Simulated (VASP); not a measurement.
A run of VASP 6.6.1 is set up as follows.

The input INCAR:

```
SYSTEM = ZrB
  PREC = Accurate
  ENCUT = 600
  EDIFF = 1E-6
  ISMEAR = 0
  SIGMA = 0.1
  LREAL = .FALSE.
  LASPH = .TRUE.
  NELM = 80
  ALGO = Normal
  ISIF = 3
  LWAVE = .FALSE.
  LCHARG = .FALSE.
  GGA = PE
  IBRION = 2
  NSW = 90
  EDIFFG = -0.04
```

Contents of KPOINTS:

```
regular mesh
0
G
  6 6 6
  0 0 0
```

Contents of POSCAR:

```
ZrB
1.0
    3.3062878900      0.0000000000      0.0000000000
    0.0000000000      3.3548418900      0.0000000000
    0.0000000000      0.0000000000      2.9433425900
Zr B
1 1
Direct
    0.0000000000      0.5000000000      0.1430201400
    0.5000000000      0.0000000000      0.7684669200
```

Potentials or basis: VASP PAW PBE potentials, release 64 (Zr_sv, B).

Command:

```console
$ cat potpaw_PBE.64/Zr_sv/POTCAR potpaw_PBE.64/B/POTCAR > POTCAR
$ mpirun -np 1 vasp_std > vasp.out
```

Problem. Estimate the relaxed cell.

Solution. a = 3.167 Å, b = 3.173 Å, c = 2.736 Å, α = 90.00°, β = 90.00°, γ = 90.00°.

Problem. What does it give for the space group after relaxing (to 0.1 Å)?

Solution. P4/mmm (No. 123).

Problem. What does it give for the relaxed volume?

Solution. 13.75 Å³/atom.

Final structure:
```
Zr B
1.0
     3.16695    0.00000    0.00000
     0.00000    3.17275    0.00000
     0.00000    0.00000    2.73635
Zr B
1 1
Cartesian
  0.0000 1.5864 0.5634
  1.5835 0.0000 1.9307
```

Caveat: the volume moved by over 15 % at a fixed basis, so the end points are rough.

Time and hardware: the PBE cell relaxation behind this (2 atoms in its input) needed 84 s (wall time) on one MPI rank of AMD EPYC 9R45 (Zen 5). The host was shared with other jobs.
